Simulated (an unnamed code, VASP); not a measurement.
**NiSb: VASP beside the unnamed code**

```
Ni Sb
1.0
     3.97105    0.00000    0.00000
    -1.98553    3.43903    0.00000
     0.00000    0.00000    5.16801
Ni Sb
2 2
Direct
  0.00000 0.00000 0.00000
  0.00000 0.00000 0.50000
  0.33333 0.66667 0.25000
  0.66667 0.33333 0.75000
```

Alike in both runs: task single point; functional LDA; k mesh 10 × 10 × 8; occupations gaussian, width 0.05 eV; collinear spin.

|  | VASP | unnamed code |
| --- | --- | --- |
| version | VASP 6.6.1 | unnamed code |
| potentials or method | VASP PAW LDA potentials, release 64 (Ni, Sb) | scalar-relativistic, plane waves, PAW |
| plane-wave cutoff (eV) | 520 | 420 |
| valence electrons in the cell | 30 | 66 |

|  | VASP | unnamed code | unnamed code less VASP |
| --- | --- | --- | --- |
| gap on the k mesh at the Fermi level (eV) | none | none | - |
| pressure (GPa) | -8.6 | -8.8 | -0.19 |
| traceless stress, the component that is largest in VASP (GPa) | 0.04 | -0.05 | -0.090 |
| net moment per atom (μB) | 0.00 | 0.00 | 0.000 |

LDA's correlation is that of Perdew and Zunger in VASP and of Perdew and Wang (1992) in the unnamed code. A gap of «none» marks a metal or a gap that the smearing closes. VASP's potentials hold 30 valence electrons a cell and the unnamed code's 66, so a difference there can come from the potentials and not from the codes. The unnamed code's warnings: seeded moment not kept.

Neither program's run includes spin-orbit coupling.

Run times:

|  | VASP | unnamed code |
| --- | --- | --- |
| wall time | not given | 6.7 s |
| run on | 1 core | 4 threads |
| processor | Intel Xeon 8259CL | Arm Neoverse V2 |
| launch command | `mpirun -np 1 vasp_std > vasp.out` | `dft run input.yaml --threads 4 --pin off --max-ram 7168MiB --backend cpu --events-out ev --progress --plain --runs-dir out` |

Each run was timed once on a host shared with other jobs, which can slow it. A run may also have computed things that aren't shown. The unnamed code was a development build. These times show the scale of the cost.
